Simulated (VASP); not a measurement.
# C in VASP: single point with PBEsol

Aim: the single point of C with PBEsol.

Program: VASP 6.6.1. These are calculated values, not measurements. Logs are shortened: lines on timing, memory, paths and dates and some standing lists are left out, and cuts for length are marked.

### 1 The cell of the first run

The cell holds a slab with vacuum, 8 atoms: a = 4.917 Å, b = 4.917 Å, c = 21.797 Å, α = 90.00°, β = 90.00°, γ = 120.00°.

### 2 Single point, PBEsol

The input, INCAR:

```
SYSTEM = C
ALGO = Normal
DIPOL = 0.5 0.5 0.625
EDIFF = 1E-6
ENCUT = 520
GGA = PS
GGA_COMPAT = .False.
IDIPOL = 3
ISIF = 2
ISMEAR = 0
LASPH = .True.
LCHARG = .False.
LDIPOL = .True.
LREAL = .False.
LWAVE = .False.
NBANDS = 26
NELM = 120
NELMDL = -8
PREC = Accurate
SIGMA = 0.04
```

The input, KPOINTS:

```
k-points
0
Gamma
  9 9 1
  0 0 0
```

The input, POSCAR:

```
C
1.0
    4.9173767365      0.0000000000      0.0000000000
   -2.4586883682      4.2585731738      0.0000000000
    0.0000000000      0.0000000000     21.7969417818
C
8
Direct
    0.8341190012      0.3348159066      0.6240137739
    0.8340302387      0.8325476655      0.6240137739
    0.3333333333      0.3333333333      0.6289679992
    0.3318507601      0.8326364279      0.6240137739
    0.0014825732      0.1674523345      0.6240137739
    0.0000000000      0.6666666667      0.6289679992
    0.4992143321      0.1673635721      0.6240137739
    0.4993030946      0.6651840934      0.6240137739
```

Potentials or basis: VASP PAW PBE potentials, release 64 (C).

Started as:

```sh
cat potpaw_PBE.64/C/POTCAR > POTCAR
mpirun -np 1 vasp_std > vasp.out
```

OUTCAR:

```text
SYSTEM = C
   EDIFF = 1E-6
   ENCUT = 520
   GGA = PS
   ISIF = 2
   ISMEAR = 0
   LASPH = .True.
   LREAL = .False.
   NELM = 120
   NELMDL = -8
   PREC = Accurate

 ion  position               nearest neighbor table
   1  0.834  0.335  0.624-   6 1.42   5 1.43   7 1.43
   2  0.834  0.833  0.624-   6 1.42   8 1.43   5 1.43
   3  0.333  0.333  0.629-   7 1.42   8 1.42   5 1.42
   4  0.332  0.833  0.624-   6 1.42   7 1.43   8 1.43
   5  0.001  0.167  0.624-   3 1.42   1 1.43   2 1.43
   6  0.000  0.667  0.629-   2 1.42   1 1.42   4 1.42
   7  0.499  0.167  0.624-   3 1.42   4 1.43   1 1.43
   8  0.499  0.665  0.624-   3 1.42   2 1.43   4 1.43

  LATTYP: Found a hexagonal cell.
 ALAT       =     4.9173767365
 C/A-ratio  =     4.4326361289

  Lattice vectors:

 A1 = (   4.9173767365,   0.0000000000,   0.0000000000)
 A2 = (  -2.4586883682,   4.2585731738,   0.0000000000)
 A3 = (   0.0000000000,   0.0000000000,  21.7969417818)

Analysis of symmetry for initial positions (statically):
=====================================================================
 Subroutine PRICEL returns:
 Original cell was already a primitive cell.

 Routine SETGRP: Setting up the symmetry group for a
 hexagonal supercell.

 Subroutine GETGRP returns: Found  6 space group operations
 (whereof  2 operations were pure point group operations)
 out of a pool of 24 trial point group operations.

The static configuration has the point symmetry C_1h.
 The point group associated with its full space group is C_3v.

Analysis of symmetry for dynamics (positions and initial velocities):
=====================================================================
 Subroutine PRICEL returns:
 Original cell was already a primitive cell.

 Routine SETGRP: Setting up the symmetry group for a
 hexagonal supercell.

 Subroutine GETGRP returns: Found  6 space group operations
 (whereof  2 operations were pure point group operations)
 out of a pool of 24 trial point group operations.

The dynamic configuration has the point symmetry C_1h.
 The point group associated with its full space group is C_3v.

 Subroutine INISYM returns: Found  6 space group operations
 (whereof  2 operations are pure point group operations),
 and found     1 'primitive' translations

----------------------------------------------------------------------------------------

                                     Primitive cell

[... 101 lines left out ...]
   NUPDOWN=      -1.0000    fix difference up-down
   EMIN   =  10.00;   EMAX   =-10.00  energy-range for DOS
   EFERMI =   0.00;   METHOD = LEGACY
   ISMEAR =     0;   SIGMA  =   0.04  broadening in eV -4-tet -1-fermi 0-gaus
   EFERMI_NEDOS =   21; number of points for ismear=-14 and -15
   IALGO  =     38    algorithm
   IMIX   =      4    mixing-type and parameters
     AMIX     =   0.40;   BMIX     =  1.00
     AMIX_MAG =   1.60;   BMIX_MAG =  1.00
  volume/ion in A,a.u.               =      57.06       385.03
  Fermi-wavevector in a.u.,A,eV,Ry     =   0.675036  1.275634  6.199821  0.455674
  Thomas-Fermi vector in A             =   1.751933
   LORBIT       =      0    0 simple, 1 ext, 2 COOP (PROOUT), +10 PAW based schemes
   GGA     = PS    functional components
   LHFCALC =     F    Hartree Fock is set to
   AEXX    =    0.0000 exact exchange contribution
   IVDW    =     0    specifies the selected vdW correction
   LEPSILON=     F    determine dielectric tensor
   LRPA    =     F    only Hartree local field effects (RPA)
 non-spin polarized calculation
 Gauss-broadening in eV      SIGMA  =   0.04
  energy-cutoff  :      520.00
  volume of cell :      456.45
 maximum number of plane-waves:     12312
 NGX is ok and might be reduce to    40

 dipolmoment           0.000000      0.000000      0.000018 electrons x Angstroem

 number of electron      32.0000001 magnetization

 dipolmoment           0.000000      0.000000     -0.000032 electrons x Angstroem

 Free energy of the ion-electron system (eV)
  ---------------------------------------------------
  ext. energy  EPLUGINS =         0.00000000
  ---------------------------------------------------
  free energy    TOTEN  =       -76.96895147 eV

  energy without entropy =      -76.96783702  energy(sigma->0) =      -76.96839425

 E-fermi :  -2.9275     XC(G=0):  -1.9867

 val. band max:       -2.9275178052   @ k =   0.3333   0.3333   0.0000
 cond. band min:      -2.9275177275   @ k =   0.3333   0.3333   0.0000
 fundamental gap:      0.0000000777
 Fermi energy:        -2.9275177664

 k-point     1 :       0.0000    0.0000    0.0000
  band No.  band energies     occupation
      1     -22.4597      2.00000
      2     -17.2211      2.00000
      3     -17.1005      2.00000
      4     -17.1005      2.00000
      5     -16.2075      2.00000
      6     -16.2075      2.00000
[... 337 lines left out ...]
     25       3.9619      0.00000
     26       3.9620      0.00000

------------------------ aborting loop because EDIFF is reached ----------------------------------------

 vacuum level on the upper side and lower side of the slab       (xc-potential included)        -0.006        -0.006

  FORCE on cell =-STRESS in cart. coord.  units (eV):
  Direction    XX          YY          ZZ          XY          YZ          ZX
  --------------------------------------------------------------------------------------
  -------------------------------------------------------------------------------------
  Total        0.1768296      0.1768296     -0.3426773      0.0000000      0.0000000     -0.0000000
  in kB        0.6206867      0.6206867     -1.2028258      0.0000000      0.0000000     -0.0000000
  external PRESSURE =       0.0128492 kB  Pullay stress =       0.0000000 kB

 VOLUME and BASIS-vectors are now :
 -----------------------------------------------------------------------------
  energy-cutoff  :      520.00
  volume of cell :      456.45
      direct lattice vectors                 reciprocal lattice vectors
     4.917376736  0.000000000  0.000000000     0.203360461  0.117410217  0.000000000
    -2.458688368  4.258573174  0.000000000     0.000000000  0.234820434  0.000000000
     0.000000000  0.000000000 21.796941782     0.000000000  0.000000000  0.045877996

 POSITION                                       TOTAL-FORCE (eV/Angst)
 -----------------------------------------------------------------------------------
      3.27847      1.42584     13.60159        -0.018537     -0.429305      0.464589
      2.05427      3.54547     13.60159        -0.362521      0.230706      0.464589
      0.81956      1.41952     13.70958        -0.000000      0.000000     -1.393767
     -0.41536      3.54584     13.60159         0.381058      0.198599      0.464589
     -0.40442      0.71311     13.60159        -0.362521     -0.230706      0.464589
     -1.63913      2.83905     13.70958        -0.000000     -0.000000     -1.393767
      2.04333      0.71273     13.60159         0.381058     -0.198599      0.464589
      0.81978      2.83274     13.60159        -0.018537      0.429305      0.464589
 -----------------------------------------------------------------------------------
    total drift:                               -0.000050     -0.000006     -0.000120

  FREE ENERGIE OF THE ION-ELECTRON SYSTEM (eV)
  ---------------------------------------------------
  free  energy   TOTEN  =       -76.9689514714 eV

  energy  without entropy=      -76.9678370229  energy(sigma->0) =      -76.96839425

 vacuum level on the upper side and lower side of the slab         1.382         1.382
```

Wall time 4.3 min (1 thread of Intel Xeon 8481C, shared host); peak memory 0.59 GiB.

What came out:

```
Free energy            : -76.9690 eV
Largest force          : 1.394 eV/Å
Band gap on the k mesh : zero (filled and empty bands touch)
```

Forces on the atoms (eV/Å):
```
C   -0.019 -0.429  0.465
C   -0.363  0.231  0.465
C    0.000  0.000 -1.394
C    0.381  0.199  0.465
C   -0.363 -0.231  0.465
C    0.000  0.000 -1.394
C    0.381 -0.199  0.465
C   -0.019  0.429  0.465
```

Caveat: the PAW data sets were made with another functional, which shifts forces and pressure a little.
